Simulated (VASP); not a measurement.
Input of a VASP 6.6.1 run:

File INCAR:

```
PREC = Accurate
ENCUT = 500
EDIFF = 1E-6
ISMEAR = -1
SIGMA = 0.05
LREAL = F
LASPH = T
NELM = 120
ALGO = Normal
ISIF = 2
LWAVE = F
LCHARG = T
GGA = PS
LELF = T
LVHAR = T
NBANDS = 11
GGA_COMPAT = F
```

File KPOINTS:

```
regular mesh
0
Gamma
  19 19 17
```

The input POSCAR:

```
Pd
1.0
    2.3359911453      0.0000000000      0.0000000000
   -1.1679955727      2.0230276749      0.0000000000
    0.0000000000      0.0000000000      2.2509445109
Pd
1
Direct
    0.0000000000      0.0000000000      0.0000000000
```

Potentials or basis: VASP PAW PBE potentials, release 64 (Pd).

The run is started by

```sh
$ cat potpaw_PBE.64/Pd/POTCAR > POTCAR
$ mpirun -np 1 vasp_std > vasp.out
```

What does it give for the pressure?

187.7 GPa.

Predict the band gap on the k mesh.

zero (bands 5 and 6 overlap by 4.45 eV).

Stress tensor (GPa, compression positive):
```
188.47   0.00   0.00
  0.00 188.47   0.00
  0.00   0.00 186.08
```

Caveat: the cell stands under pressure; the PAW data sets were made with another functional, which shifts forces and pressure a little.

The PBEsol single point behind this took 30 s of wall time on one MPI rank of Intel Xeon 8259CL. The host was shared, so the time is rough.
